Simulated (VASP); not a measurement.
# BeTe: relaxation of the atoms with r2SCAN

The system is BeTe.

```
Be Te
1.0
     0.00000    2.83643    2.80039
     2.83643    0.00000    2.80039
     2.83643    2.83643    0.00000
Be Te
1 1
Direct
  0.00000 0.00000 0.00000
  0.25000 0.25000 0.25000
```

This cell differs from its parent crystal: strained cell.

```yaml
Program: VASP 6.6.1
Task: relaxation of the atoms
Functional: r2SCAN
Potentials_or_basis: VASP PAW PBE potentials, release 64 (Be, Te)
Cutoff: 580 eV
k_mesh: 8 × 8 × 8
Occupations: gaussian, width 0.02 eV
Spin: no spin polarisation
Dipole_correction: no
Further_INCAR_settings: ALGO = Normal; EDIFF = 1e-07; IBRION = 2; EDIFFG = -0.002; NSW = 60
```

| Item | Value |
| --- | --- |
| Pressure after relaxing | 0.4 GPa |
| Band gap on the k mesh | 2.25 eV (least direct gap 3.96 eV) |

Stress tensor (GPa, compression positive):
```
0.17 0.00 0.00
0.00 0.17 0.00
0.00 0.00 0.95
```

Final structure:
```cif
data_structure
_symmetry_space_group_name_H-M 'P 1'
_symmetry_Int_Tables_number 1
_cell_length_a 3.9859
_cell_length_b 3.9859
_cell_length_c 4.0113
_cell_angle_alpha 59.789
_cell_angle_beta 59.789
_cell_angle_gamma 60.422
_cell_volume 45.06
loop_
_atom_site_label
_atom_site_type_symbol
_atom_site_fract_x
_atom_site_fract_y
_atom_site_fract_z
_atom_site_occupancy
Be1 Be 0.00000 0.00000 0.00000 1
Te1 Te 0.25000 0.25000 0.25000 1
```

Levels at points of the mesh, in eV from the valence-band top:
```
           k point  band 1  band 2  band 3  band 4  band 5  band 6  band 7  band 8
(0.00, 0.00, 0.00)  -12.77   -0.07   -0.07    0.00    3.96    3.99    3.99    4.39
(0.50, 0.00, 0.00)  -11.35   -5.75   -1.26   -1.15    3.48    4.93    5.02    8.43
(0.50, 0.50, 0.00)  -10.79   -5.29   -2.82   -2.82    2.25    2.88   10.48   10.48
(0.50, 0.00, 0.50)  -10.84   -5.36   -2.74   -2.71    2.34    2.99   10.42   10.49
```

Wall time 110 s on 1 thread of Intel Xeon 8259CL, with other jobs on the host, peak memory 0.2 GiB.

Caveat: the cell differs from its parent crystal (strained cell); the PAW data sets were made with another functional, which shifts forces and pressure a little; spin-orbit coupling is left out, which moves the levels of the heavy elements. A k mesh can miss the band edges.
